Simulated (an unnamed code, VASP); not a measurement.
One calculation of SiO2, two programs

The input INCAR:

```
SYSTEM = SiO2
  PREC = Accurate
  ENCUT = 600
  EDIFF = 1E-6
  ISMEAR = 0
  SIGMA = 0.1
  LREAL = .False.
  LASPH = .True.
  NELM = 120
  ALGO = Normal
  ISIF = 2
  LWAVE = .False.
  LCHARG = .True.
  GGA = CA
  LELF = .True.
  LVHAR = .True.
  NBANDS = 44
  GGA_COMPAT = .False.
```

Contents of KPOINTS:

```
Automatic mesh
0
Gamma
  4 4 4
  0 0 0
```

Contents of POSCAR:

```
SiO2
1.0
   -5.1085000000      3.9789500000      2.4782500000
    5.1085000000     -3.9789500000      2.4782500000
    5.1085000000      3.9789500000     -2.4782500000
Si O
4 8
Direct
    0.8566000000      0.6018300000      0.4584300000
    0.1434000000      0.3981700000      0.5415700000
    0.8566000000      0.8981700000      0.7547700000
    0.1434000000      0.1018300000      0.2452300000
    0.8753600000      0.7641000000      0.2699200000
    0.4941800000      0.6054400000      0.7300800000
    0.8753600000      0.1054400000      0.6112600000
    0.4941800000      0.2641000000      0.3887400000
    0.9661000000      0.7915700000      0.6745300000
    0.1170400000      0.2915700000      0.3254700000
    0.0943100000      0.5943100000      0.5000000000
    0.0943100000      0.0943100000      0.0000000000
```

Input for the unnamed code:

```yaml
crystal:
  lattice:
    - [-5.1085, 3.97895, 2.47825]
    - [5.1085, -3.97895, 2.47825]
    - [5.1085, 3.97895, -2.47825]
  atoms:
    - { symbol: Si, position: [0.8566, 0.60183, 0.45843] }
    - { symbol: Si, position: [0.1434, 0.39817, 0.54157] }
    - { symbol: Si, position: [0.8566, 0.89817, 0.75477] }
    - { symbol: Si, position: [0.1434, 0.10183, 0.24523] }
    - { symbol: O, position: [0.87536, 0.7641, 0.26992] }
    - { symbol: O, position: [0.49418, 0.60544, 0.73008] }
    - { symbol: O, position: [0.87536, 0.10544, 0.61126] }
    - { symbol: O, position: [0.49418, 0.2641, 0.38874] }
    - { symbol: O, position: [0.9661, 0.79157, 0.67453] }
    - { symbol: O, position: [0.11704, 0.29157, 0.32547] }
    - { symbol: O, position: [0.09431, 0.59431, 0.5] }
    - { symbol: O, position: [0.09431, 0.09431, 0.0] }
basis:
  ecutwfc: 420
kpoints:
  mp_grid: { grid: [4, 4, 4] }
hamiltonian:
  xc: lda
scf:
  occupations: { method: gaussian, width: 0.1 }
output:
  forces: true
  stress: true
  eigenvalues: true
```

Alike in both runs: task single point; functional LDA; k mesh 4 × 4 × 4; occupations gaussian, width 0.1 eV; no spin polarisation.

|  | VASP | unnamed code |
| --- | --- | --- |
| version | VASP 6.6.1 | unnamed code |
| potentials or method | VASP PAW LDA potentials, release 64 (Si, O) | scalar-relativistic, plane waves, PAW |
| plane-wave cutoff (eV) | 600 | 420 |
| valence electrons in the cell | 64 | 64 |

```csv
,VASP,unnamed code,unnamed code less VASP
gap on the k mesh at the Fermi level (eV),5.63,5.62,-0.001
least direct gap on the mesh (eV),5.91,5.91,-0.006
pressure (GPa),-2.0,-2.3,-0.28
"traceless stress, the component that is largest in VASP (GPa)",-0.57,-0.58,-0.013
rms of the force components (eV/Å),0.159,0.163,+0.0032
```

LDA's correlation is that of Perdew and Zunger in VASP and of Perdew and Wang (1992) in the unnamed code. Atom by atom the forces differ by 0.020 eV/Å (rms over components).

Cost of the runs:

- unnamed code: 4.8 s of wall time on 2 threads of a virtual AMD Turin (Zen 5), started by `dft run input.yaml --threads 2 --pin off --max-ram 5120MiB --backend cpu --events-out ev --progress --plain --runs-dir out`.

Each run was timed once on a host shared with other jobs, which can slow it. A time includes anything else that the run computed. The unnamed code was a development build.
